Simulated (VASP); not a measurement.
Write the native input for VASP 6.6.1 that does the following.

```
Task                   : single point
Functional             : PBE
Potentials or basis    : VASP PAW PBE potentials, release 64 (Ag, Br)
Cutoff                 : 500 eV
k mesh                 : 10 × 10 × 10
Occupations            : gaussian, width 0.02 eV
Spin                   : no spin polarisation
Dipole correction      : no
Further INCAR settings : ALGO = Normal; EDIFF = 1e-06; NBANDS = 16
```

The structure of AgBr lies in POSCAR:

```
AgBr
1.0
   -2.0445614637      2.0445614637      2.8901036282
    2.0445614637     -2.0445614637      2.8901036282
    2.0445614637      2.0445614637     -2.8901036282
Ag Br
1 1
Direct
    0.5000000000      0.5000000000      0.0000000000
    0.0000000000      0.0000000000      0.0000000000
```

The input as run:

INCAR

```
SYSTEM = AgBr
PREC = Accurate
ENCUT = 500
EDIFF = 1E-6
ISMEAR = 0
SIGMA = 0.02
LREAL = .False.
LASPH = .True.
NELM = 120
ALGO = Normal
ISIF = 2
LWAVE = .False.
LCHARG = .False.
GGA = PE
NBANDS = 16
GGA_COMPAT = .False.
```

KPOINTS

```
regular mesh
0
Gamma
  10 10 10
  0 0 0
```

Potentials or basis: VASP PAW PBE potentials, release 64 (Ag, Br).

Command:

```bash
$ cat potpaw_PBE.64/Ag/POTCAR potpaw_PBE.64/Br/POTCAR > POTCAR
$ mpirun -np 1 vasp_std > vasp.out
```

Results of the run:

The pressure is 1.2 GPa and the band gap on the k mesh is 0.68 eV (least direct gap 2.53 eV).

Caveat: semilocal functionals underestimate gaps, and a narrow one can read as zero.

Run time: 2.3 min on 1 thread of AMD EPYC 7571, on a shared host, peak memory 0.19 GiB.
